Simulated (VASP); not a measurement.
# Cd3CuO (P4mm) in VASP: single point with PBE

Aim: the single point of Cd3CuO with PBE.

Everything below comes from runs of VASP 6.6.1. Logs are shortened: lines on timing, memory, paths and dates and some standing lists are left out, and cuts for length are marked.

### Step 1. The cell of the first run

The structure is tetragonal, space group P4mm (No. 99). Conventional cell: a = 3.140 Å, b = 3.140 Å, c = 8.697 Å, α = 90.00°, β = 90.00°, γ = 90.00°. Cd (site symmetry 4mm) has 1 O at 2.22 Å within 2.9 Å. Cd (site symmetry 4mm) has 4 O at 2.37 Å and 4 Cu at 2.89 Å and 4 Cd at 3.14 Å within 3.2 Å. Within 3.6 Å of Cd (site symmetry 4mm) lie 4 Cu at 2.77 Å and 9 Cd at 3.10 to 3.50 Å. Within 3.5 Å of Cu (site symmetry 4mm) lie 1 O at 2.67 Å and 8 Cd at 2.77 to 2.89 Å and 4 Cu at 3.14 Å. Within 2.9 Å of O (site symmetry 4mm) lie 5 Cd at 2.22 to 2.37 Å and 1 Cu at 2.67 Å.

### Step 2. Single point, PBE

INCAR reads:

```
PREC = Accurate
ENCUT = 520
EDIFF = 1E-6
ISMEAR = 0
SIGMA = 0.2
LREAL = F
LASPH = T
NELM = 100
ALGO = Normal
ISIF = 2
LWAVE = F
LCHARG = F
GGA = PE
NBANDS = 64
```

KPOINTS reads:

```
Automatic mesh
0
Gamma
  8 4 4
```

POSCAR reads:

```
Cd3CuO
1.0
    3.1396008088      0.0000000000      0.0000000000
    0.0000000000      6.2792016176      0.0000000000
    0.0000000000      0.0000000000      8.6972688836
Cd Cu O
6 2 2
Direct
    0.5000000000      0.2500000000      0.4157811809
    0.5000000000      0.7500000000      0.4157811809
    0.0000000000      1.0000000000      0.0658533078
    0.0000000000      0.5000000000      0.0658533078
    1.0000000000      0.5000000000      0.6637847697
    1.0000000000      1.0000000000      0.6637847697
    0.5000000000      0.2500000000      0.8537703450
    0.5000000000      0.7500000000      0.8537703450
    0.5000000000      0.2500000000      0.1610118167
    0.5000000000      0.7500000000      0.1610118167
```

Potentials or basis: VASP PAW PBE potentials, release 64 (Cd, Cu, O).

Launch:

```console
> cat potpaw_PBE.64/Cd/POTCAR potpaw_PBE.64/Cu/POTCAR potpaw_PBE.64/O/POTCAR > POTCAR
> mpirun -np 1 vasp_std > vasp.out
```

OUTCAR:

```text
PREC = Accurate
   ENCUT = 520
   EDIFF = 1E-6
   ISMEAR = 0
   LREAL = F
   LASPH = T
   NELM = 100
   ISIF = 2
   GGA = PE

 ion  position               nearest neighbor table
   1  0.500  0.250  0.416-   9 2.22   6 3.10   5 3.10   5 3.10   6 3.10   2 3.14   2 3.14   3 3.77
                             4 3.77   3 3.77   4 3.77
   2  0.500  0.750  0.416-  10 2.22   6 3.10   5 3.10   5 3.10   6 3.10   1 3.14   1 3.14   3 3.77
                             4 3.77   3 3.77   4 3.77
   3  0.000  0.000  0.066-   9 2.37  10 2.37   9 2.37  10 2.37   7 2.89   8 2.89   7 2.89   8 2.89
                             4 3.14   4 3.14   6 3.50   2 3.77   1 3.77   1 3.77   2 3.77
   4  0.000  0.500  0.066-   9 2.37  10 2.37   9 2.37  10 2.37   7 2.89   8 2.89   7 2.89   8 2.89
                             3 3.14   3 3.14   5 3.50   2 3.77   1 3.77   1 3.77   2 3.77
   5  0.000  0.500  0.664-   7 2.77   8 2.77   7 2.77   8 2.77   1 3.10   2 3.10   1 3.10   2 3.10
                             6 3.14   6 3.14   4 3.50
   6  0.000  0.000  0.664-   7 2.77   8 2.77   7 2.77   8 2.77   1 3.10   2 3.10   1 3.10   2 3.10
                             5 3.14   5 3.14   3 3.50
   7  0.500  0.250  0.854-   5 2.77   6 2.77   5 2.77   6 2.77   3 2.89   4 2.89   3 2.89   4 2.89

   8  0.500  0.750  0.854-   5 2.77   6 2.77   5 2.77   6 2.77   3 2.89   4 2.89   3 2.89   4 2.89

   9  0.500  0.250  0.161-   1 2.22   3 2.37   4 2.37   3 2.37   4 2.37
  10  0.500  0.750  0.161-   2 2.22   3 2.37   4 2.37   3 2.37   4 2.37

  LATTYP: Found a simple orthorhombic cell.
 ALAT       =     3.1396008088
 B/A-ratio  =     2.0000000000
 C/A-ratio  =     2.7701830307

  Lattice vectors:

 A1 = (   3.1396008088,   0.0000000000,   0.0000000000)
 A2 = (   0.0000000000,   6.2792016176,   0.0000000000)
 A3 = (   0.0000000000,   0.0000000000,   8.6972688836)

Analysis of symmetry for initial positions (statically):
=====================================================================
 Subroutine PRICEL returns following result:

  LATTYP: Found a simple tetragonal cell.
 ALAT       =     3.1396008088
 C/A-ratio  =     2.7701830307

  Lattice vectors:

 A1 = (   3.1396008088,   0.0000000000,   0.0000000000)
 A2 = (   0.0000000000,   3.1396008088,   0.0000000000)
 A3 = (   0.0000000000,   0.0000000000,   8.6972688836)

   2 primitive cells build up your supercell.

 Routine SETGRP: Setting up the symmetry group for a
 simple orthorhombic supercell.

 Subroutine GETGRP returns: Found  4 space group operations
 (whereof  4 operations were pure point group operations)
 out of a pool of  8 trial point group operations.

The static configuration has the point symmetry C_2v.

Analysis of symmetry for dynamics (positions and initial velocities):
=====================================================================
 Subroutine PRICEL returns following result:

  LATTYP: Found a simple tetragonal cell.
 ALAT       =     3.1396008088
 C/A-ratio  =     2.7701830307

  Lattice vectors:

 A1 = (   3.1396008088,   0.0000000000,   0.0000000000)
 A2 = (   0.0000000000,   3.1396008088,   0.0000000000)
 A3 = (   0.0000000000,   0.0000000000,   8.6972688836)

   2 primitive cells build up your supercell.

 Routine SETGRP: Setting up the symmetry group for a
 simple orthorhombic supercell.

 Subroutine GETGRP returns: Found  4 space group operations
 (whereof  4 operations were pure point group operations)
 out of a pool of  8 trial point group operations.

The dynamic configuration has the point symmetry C_2v.

 Subroutine INISYM returns: Found  4 space group operations
 (whereof  4 operations are pure point group operations),
 and found     2 'primitive' translations

----------------------------------------------------------------------------------------

                                     Primitive cell

  volume of cell :      85.7298

  direct lattice vectors                    reciprocal lattice vectors
     3.139600809  0.000000000  0.000000000     0.318511830  0.000000000  0.000000000
     0.000000000  3.139600809  0.000000000     0.000000000  0.318511830  0.000000000
     0.000000000  0.000000000  8.697268884     0.000000000  0.000000000  0.114978623

  length of vectors
     3.139600809  3.139600809  8.697268884     0.318511830  0.318511830  0.114978623

  position of ions in fractional coordinates (direct lattice)
     0.500000000  0.500000000  0.415781181
     0.000000000  0.000000000  0.065853308
     0.000000000  0.000000000  0.663784770
     0.500000000  0.500000000  0.853770345
     0.500000000  0.500000000  0.161011817

  ion indices of the primitive-cell ions
   primitive index   ion index
                 1           1
                 2           3
                 3           5
                 4           7
                 5           9

----------------------------------------------------------------------------------------

 KPOINTS: Automatic mesh

Automatic generation of k-mesh.
 Grid dimensions read from file:
 generate k-points for:    8    4    4

 Generating k-lattice:

  Cartesian coordinates                     Fractional coordinates (reciprocal lattice)
     0.039813979  0.000000000  0.000000000     0.125000000  0.000000000  0.000000000
     0.000000000  0.039813979  0.000000000     0.000000000  0.250000000  0.000000000
     0.000000000  0.000000000  0.028744656     0.000000000  0.000000000  0.250000000

  Length of vectors
     0.039813979  0.039813979  0.028744656

  Shift w.r.t. Gamma in fractional coordinates (k-lattice)
     0.000000000  0.000000000  0.000000000

 Subroutine IBZKPT returns following result:
 ===========================================

 Found     45 irreducible k-points:

 Following reciprocal coordinates:
            Coordinates               Weight
  0.000000  0.000000  0.000000      1.000000
  0.125000  0.000000  0.000000      2.000000
  0.250000  0.000000  0.000000      2.000000
  0.375000  0.000000  0.000000      2.000000
  0.500000  0.000000  0.000000      1.000000
  0.000000  0.250000  0.000000      2.000000
[... 16 lines left out ...]
  0.250000  0.250000  0.250000      8.000000
  0.375000  0.250000  0.250000      8.000000
 [... further k-points ...]
   k-points           NKPTS =     45   k-points in BZ     NKDIM =     45   number of bands    NBANDS=     64
   number of dos      NEDOS =    301   number of ions     NIONS =     10
   total plane-waves  NPLWV =  80640
   dimension x,y,z NGX =    24 NGY =   48 NGZ =   70
   dimension x,y,z NGXF=    48 NGYF=   96 NGZF=  140
   ions per type =               6   2   2
   NGX,Y,Z   is equivalent  to a cutoff of  12.71, 12.71, 13.38 a.u.
   NGXF,Y,Z  is equivalent  to a cutoff of  25.42, 25.42, 26.76 a.u.
 SYSTEM =  unknown system
   PREC   = accura    normal or accurate (medium, high low for compatibility)
   ISTART =      0    job   : 0-new  1-cont  2-samecut
   ICHARG =      2    charge: 1-file 2-atom 10-const
   ISPIN  =      1    spin polarized calculation?
   LNONCOLLINEAR =      F non collinear calculations
   LSORBIT =      F    spin-orbit coupling
   LASPH  =      T    aspherical Exc in radial PAW
   ENCUT  =  520.0 eV  38.22 Ry    6.18 a.u.   5.84 11.68 16.17*2*pi/ulx,y,z
   NELM   =    100;   NELMIN=  2; NELMDL= -5     # of ELM steps
   EDIFF  = 0.1E-05   stopping-criterion for ELM
   LREAL  =      F    real-space projection
   EDIFFG = 0.1E-04   stopping-criterion for IOM
   NSW    =      0    number of steps for IOM
   IBRION =     -1    ionic relax: 0-MD 1-quasi-New 2-CG
   NFREE  =      0    steps in history (QN), initial steepest desc. (CG)
   ISIF   =      2    stress and relaxation
   ISYM   =      2    0-nonsym 1-usesym 2-fastsym
   POTIM  = 0.5000    time-step for ionic-motion
   TEBEG  =    0.0;   TEEND  =   0.0 temperature during run
   PSTRESS=    0.0 pullay stress
   NELECT =     106.0000    total number of electrons
   NUPDOWN=      -1.0000    fix difference up-down
   EMIN   =  10.00;   EMAX   =-10.00  energy-range for DOS
   EFERMI =   0.00;   METHOD = LEGACY
   ISMEAR =     0;   SIGMA  =   0.20  broadening in eV -4-tet -1-fermi 0-gaus
   EFERMI_NEDOS =   21; number of points for ismear=-14 and -15
   IALGO  =     38    algorithm
   IMIX   =      4    mixing-type and parameters
     AMIX     =   0.40;   BMIX     =  1.00
     AMIX_MAG =   1.60;   BMIX_MAG =  1.00
  volume/ion in A,a.u.               =      17.15       115.71
  Fermi-wavevector in a.u.,A,eV,Ry     =   1.394621  2.635452 26.462893  1.944968
  Thomas-Fermi vector in A             =   2.518152
   LORBIT       =      0    0 simple, 1 ext, 2 COOP (PROOUT), +10 PAW based schemes
   GGA     = PE    functional components
   LHFCALC =     F    Hartree Fock is set to
   AEXX    =    0.0000 exact exchange contribution
   IVDW    =     0    specifies the selected vdW correction
   LEPSILON=     F    determine dielectric tensor
   LRPA    =     F    only Hartree local field effects (RPA)
 non-spin polarized calculation
 Gauss-broadening in eV      SIGMA  =   0.20
  energy-cutoff  :      520.00
  volume of cell :      171.46
 maximum number of plane-waves:      4658
 NGX is ok and might be reduce to    24

 number of electron     106.0000058 magnetization

 Free energy of the ion-electron system (eV)
  ---------------------------------------------------
  ext. energy  EPLUGINS =         0.00000000
  ---------------------------------------------------
  free energy    TOTEN  =       -24.32783309 eV

  energy without entropy =      -24.27458309  energy(sigma->0) =      -24.30120809

 E-fermi :   3.3667     XC(G=0): -11.1776

 val. band max:        3.3449755854   @ k =   0.2500   0.0000   0.2500
 cond. band min:       3.3819072912   @ k =   0.3750   0.2500   0.0000
 fundamental gap:      0.0369317058
 Fermi energy:         3.3666960210

 k-point     1 :       0.0000    0.0000    0.0000
  band No.  band energies     occupation
      1     -14.9447      2.00000
      2     -14.5610      2.00000
      3      -6.2168      2.00000
      4      -6.0665      2.00000
      5      -6.0322      2.00000
      6      -5.9772      2.00000
[... 1597 lines left out ...]
     63       8.3087      0.00000
     64       9.0762      0.00000

 [... further k-points ...]

------------------------ aborting loop because EDIFF is reached ----------------------------------------

  FORCE on cell =-STRESS in cart. coord.  units (eV):
  Direction    XX          YY          ZZ          XY          YZ          ZX
  --------------------------------------------------------------------------------------
  -------------------------------------------------------------------------------------
  Total        1.1428699      1.1428588      0.1355755      0.0000000      0.0000000      0.0000000
  in kB       10.6793693     10.6792662      1.2668638      0.0000000      0.0000000      0.0000000
  external PRESSURE =       7.5418331 kB  Pullay stress =       0.0000000 kB

 VOLUME and BASIS-vectors are now :
 -----------------------------------------------------------------------------
  energy-cutoff  :      520.00
  volume of cell :      171.46
      direct lattice vectors                 reciprocal lattice vectors
     3.139600809  0.000000000  0.000000000     0.318511830  0.000000000  0.000000000
     0.000000000  6.279201618  0.000000000     0.000000000  0.159255915  0.000000000
     0.000000000  0.000000000  8.697268884     0.000000000  0.000000000  0.114978623

 POSITION                                       TOTAL-FORCE (eV/Angst)
 -----------------------------------------------------------------------------------
      1.56980      1.56980      3.61616         0.000000     -0.000000      0.128062
      1.56980      4.70940      3.61616         0.000000     -0.000000      0.128062
      0.00000      0.00000      0.57274         0.000000      0.000000     -0.068353
      0.00000      3.13960      0.57274         0.000000     -0.000000     -0.068353
      0.00000      3.13960      5.77311         0.000000     -0.000000     -0.017217
      0.00000      0.00000      5.77311         0.000000      0.000000     -0.017217
      1.56980      1.56980      7.42547         0.000000      0.000000     -0.010787
      1.56980      4.70940      7.42547         0.000000      0.000000     -0.010787
      1.56980      1.56980      1.40036        -0.000000      0.000000     -0.031704
      1.56980      4.70940      1.40036        -0.000000      0.000000     -0.031704
 -----------------------------------------------------------------------------------
    total drift:                                0.000000     -0.000000      0.001617

  FREE ENERGIE OF THE ION-ELECTRON SYSTEM (eV)
  ---------------------------------------------------
  free  energy   TOTEN  =       -24.3278330872 eV

  energy  without entropy=      -24.2745830896  energy(sigma->0) =      -24.30120809
```

Run time: 5.5 min. Hardware: 1 thread of AMD EPYC 9R45 (Zen 5), shared host; peak memory 0.48 GiB.

What came out:

```
Free energy            : -24.3278 eV
Pressure               : 0.8 GPa
Largest force          : 0.128 eV/Å
Band gap on the k mesh : zero (bands 53 and 54 overlap by 2.97 eV)
```

Forces in eV/Å, atoms in the order of the input:
```
Cd   0.000  0.000  0.128
Cd   0.000  0.000  0.128
Cd   0.000  0.000 -0.068
Cd   0.000  0.000 -0.068
Cd   0.000  0.000 -0.017
Cd   0.000  0.000 -0.017
Cu   0.000  0.000 -0.011
Cu   0.000  0.000 -0.011
O    0.000  0.000 -0.032
O    0.000  0.000 -0.032
```

Levels at points of the mesh, in eV from the Fermi level:
```
           k point  band 49  band 50  band 51  band 52  band 53  band 54  band 55  band 56  band 57  band 58
(0.00, 0.00, 0.00)    -2.30    -2.30    -2.04    -1.94    -1.77    -1.61     0.71     1.38     2.77     2.90
(0.50, 0.00, 0.00)    -2.04    -1.77    -1.61     0.27     0.27     0.71     1.38     1.82     2.10     2.40
(0.00, 0.50, 0.00)    -1.98    -1.98    -1.79    -1.79    -0.98    -0.98     2.05     2.05     3.72     3.72
(0.50, 0.50, 0.00)    -1.56    -1.56    -1.55    -1.55    -0.32    -0.32     1.09     1.09     2.94     2.94
(0.00, 0.00, 0.50)    -2.28    -2.28    -2.22    -1.61    -1.11    -0.51    -0.44     0.92     2.29     3.26
(0.50, 0.00, 0.50)    -2.22    -1.61    -1.11    -0.51    -0.02    -0.02     1.93     2.29     2.29     2.29
(0.00, 0.50, 0.50)    -2.59    -2.59    -1.98    -1.98     0.65     0.65     1.86     1.86     2.12     2.12
(0.50, 0.50, 0.50)    -1.91    -1.91    -1.63    -1.63     0.26     0.26     0.48     0.48     2.93     2.93
```

With open d or f shells a metallic result of PBE can be an artefact of self-interaction; +U or a hybrid may open a gap.

The gap in the log of VASP goes by the Fermi energy; the results here count the filled bands.